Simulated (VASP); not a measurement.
Set up this calculation in VASP 6.6.1, as the native input.

```
Task                   : single point
Functional             : PBE
Potentials or basis    : VASP PAW PBE potentials, release 64 (Zn, In_d, Ga_d, O)
Cutoff                 : 520 eV
k mesh                 : 8 × 8 × 8
Occupations            : gaussian, width 0.01 eV
Spin                   : no spin polarisation
Dipole correction      : no
Further INCAR settings : ALGO = Normal; EDIFF = 1e-06; NBANDS = 40
```

The structure of ZnInGaO4 lies in POSCAR:

```
ZnInGaO4
1.0
    1.7110019042      0.9878474100      8.8744363273
   -1.7110019042      0.9878474100      8.8744363273
    0.0000000000     -1.9756948199      8.8744363273
Zn In Ga O
1 1 1 4
Direct
    0.2188059244      0.2188059244      0.2188059244
    0.0030772526      0.0030772526      0.0030772526
    0.7870525332      0.7870525332      0.7870525332
    0.2952718308      0.2952718308      0.2952718308
    0.7112323353      0.7112323353      0.7112323353
    0.1210345444      0.1210345444      0.1210345444
    0.8635265792      0.8635265792      0.8635265792
```

One way to write it, as run:

INCAR

```
SYSTEM = ZnInGaO4
PREC = Accurate
ENCUT = 520
EDIFF = 1E-6
ISMEAR = 0
SIGMA = 0.01
LREAL = .False.
LASPH = .True.
NELM = 80
ALGO = Normal
ISIF = 2
LWAVE = .False.
LCHARG = .True.
GGA = PE
LELF = .True.
LVHAR = .True.
NBANDS = 40
```

KPOINTS

```
Automatic mesh
0
Gamma
  8 8 8
  0 0 0
```

Potentials or basis: VASP PAW PBE potentials, release 64 (Zn, In_d, Ga_d, O).

Launch:

```sh
$ cat potpaw_PBE.64/Zn/POTCAR potpaw_PBE.64/In_d/POTCAR potpaw_PBE.64/Ga_d/POTCAR potpaw_PBE.64/O/POTCAR > POTCAR
$ mpirun -np 1 vasp_std > vasp.out
```

It gave:

```yaml
Pressure: -7.5 GPa
Largest_force: 0.146 eV/Å
Band_gap_on_the_k_mesh: 0.85 eV
```

Caveat: the cell stands under tension; spin-orbit coupling is left out, which moves the levels of the heavy elements.

It took 50 min on 1 thread of Intel Xeon 8259CL, on a shared host, peak memory 0.84 GiB.
